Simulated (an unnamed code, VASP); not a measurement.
**Two plane-wave programs on BiTe3**

The input INCAR:

```
ALGO = Normal ; EDIFF = 1E-6
ENCUT = 500 ; GGA = RP
GGA_COMPAT = False ; ISIF = 2
ISMEAR = -1 ; LASPH = True
LCHARG = False ; LREAL = False
LWAVE = False ; NBANDS = 24
NELM = 120 ; PREC = Accurate
SIGMA = 0.05
```

The input KPOINTS:

```
k-points
0
Gamma
  4 4 4
```

Contents of POSCAR:

```
BiTe3
1.0
    2.1583991894      1.2461523530      8.2915284248
   -2.1583991894      1.2461523530      8.2915284248
    0.0000000000     -2.4923047060      8.2915284248
Bi Te
1 3
Direct
    0.6074350000      0.6074350000      0.6074350000
    0.1948200000      0.1948200000      0.1948200000
    0.0227230000      0.0227230000      0.0227230000
    0.7765230000      0.7765230000      0.7765230000
```

input.yaml

```yaml
crystal:
  lattice:
    - [2.1583991894, 1.246152353, 8.2915284248]
    - [-2.1583991894, 1.246152353, 8.2915284248]
    - [0.0, -2.492304706, 8.2915284248]
  atoms:
    - { symbol: Bi, position: [0.607435, 0.607435, 0.607435] }
    - { symbol: Te, position: [0.19482, 0.19482, 0.19482] }
    - { symbol: Te, position: [0.022723, 0.022723, 0.022723] }
    - { symbol: Te, position: [0.776523, 0.776523, 0.776523] }
hamiltonian:
  xc: rpbe
  pseudopotentials: { kind: paw }
kpoints:
  mp_grid: { grid: [4, 4, 4] }
  band_path:
    path:
      - [[0.0, 0.0, 0.0], [0.5, 0.0, 0.0], [0.5, 0.181725171, -0.181725171]]
      - [[0.818274829, 0.5, 0.181725171], [0.5, 0.5, 0.5], [0.0, 0.0, 0.0], [0.3408625855, 0.0, -0.3408625855]]
      - [[0.6591374145, 0.3408625855, 0.0], [0.5, 0.5, 0.0], [0.6591374145, 0.6591374145, 0.181725171], [0.5, 0.5, 0.5]]
      - [[0.5, 0.0, 0.0], [0.818274829, 0.3408625855, 0.3408625855]]
    npoints: 14
scf:
  occupations: { method: fermi_dirac, width: 0.05 }
  n_extra_bands: 10
output:
  forces: true
  stress: true
  eigenvalues: true
  fatbands: false
```

Alike in both runs: functional RPBE; k mesh 4 × 4 × 4; occupations fermi-dirac, width 0.05 eV; no spin polarisation.

|  | VASP | unnamed code |
| --- | --- | --- |
| version | VASP 6.6.1 | unnamed code |
| potentials or method | VASP PAW PBE potentials, release 64 (Bi_d, Te) | unnamed-code PAW |
| plane-wave cutoff (eV) | 500 | 420 |
| valence electrons in the cell | 33 | 63 |
| task | single point | band structure |

```csv
,VASP,unnamed code,unnamed code less VASP
gap on the k mesh at the Fermi level (eV),none,none,-
pressure (GPa),1.1,1.2,+0.06
"traceless stress, the component that is largest in VASP (GPa)",-0.67,-0.67,+0.003
rms of the force components (eV/Å),0.050,0.052,+0.0019
```

VASP's potentials were made for PBE, not for RPBE. Atom by atom the forces differ by 0.002 eV/Å (rms over components). A gap of «none» marks a metal or a gap that the smearing closes. VASP's potentials hold 33 valence electrons a cell and the unnamed code's 63, so a difference there can come from the potentials and not from the codes.

The k mesh is coarse, so the values compare programs but aren't converged. Neither program's run includes spin-orbit coupling.

Cost of the runs:

|  | VASP | unnamed code |
| --- | --- | --- |
| wall time | not given | 14 s |
| run on | 1 core | 2 threads |
| processor | Intel Xeon 8481C | Intel Xeon Platinum 8375C (Ice Lake) |
| launch command | `mpirun -np 1 vasp_std > vasp.out` | `dft run input.yaml --threads 2 --pin off --max-ram 5632MiB --backend cpu --events-out ev --progress --plain --runs-dir out` |

Each run was timed once on a shared host, so it is rough. A run may also have computed things that aren't shown. The unnamed code was a development build. These times show the scale of the cost.
